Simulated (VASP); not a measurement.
Runs of VASP 6.6.1 on S. The structure is that of space group P6/mmm (No. 191), or close to it. The cells are those of the table. This isn't the form of S at room conditions, which is orthorhombic, of S8 rings.

```csv
task,cell,gap on the mesh (eV),pressure (GPa)
single point,"a = 2.909, b = 2.909, c = 2.176 Å, angles 90.0, 90.0, 120.0°, 1 atom",none,(a)
single point,"a = 2.680, b = 2.680, c = 2.204 Å, angles 90.0, 90.0, 120.0°, 1 atom",none,26.8
single point,"a = 3.905, b = 3.905, c = 2.125 Å, angles 90.0, 90.0, 120.0°, 1 atom",none,0.3
relaxation of shape and atoms at fixed volume,"relaxed from a = 3.660, b = 3.660, c = 1.869 Å, angles 90.0, 90.0, 120.0°, 1 atom",none,0.3
```

Alike in all rows: level PBE; potentials or basis VASP PAW PBE potentials, release 64 (S); no spin polarisation; k mesh 16 × 16 × 14; smearing fermi-dirac 0.08 eV.

Problem. Fill in the values left out.

Solution. (a) 10.7.

Caveats: the cell stands under pressure (at least some runs); a cell axis changed by over 15 % at a fixed basis, so the end point is rough (at least some runs).

A gap of «none» marks levels without a gap at the run's occupations.

Wall-clock times: PBE single point (3 runs), 15 to 31 s each; PBE cell relaxation, 68 s. They ran on one MPI rank of Intel Xeon (Emerald Rapids) or Intel Xeon 8481C. Launch command: `mpirun -np 1 vasp_std > vasp.out`. Each time covers all that its run computed. The hosts were shared with other jobs.
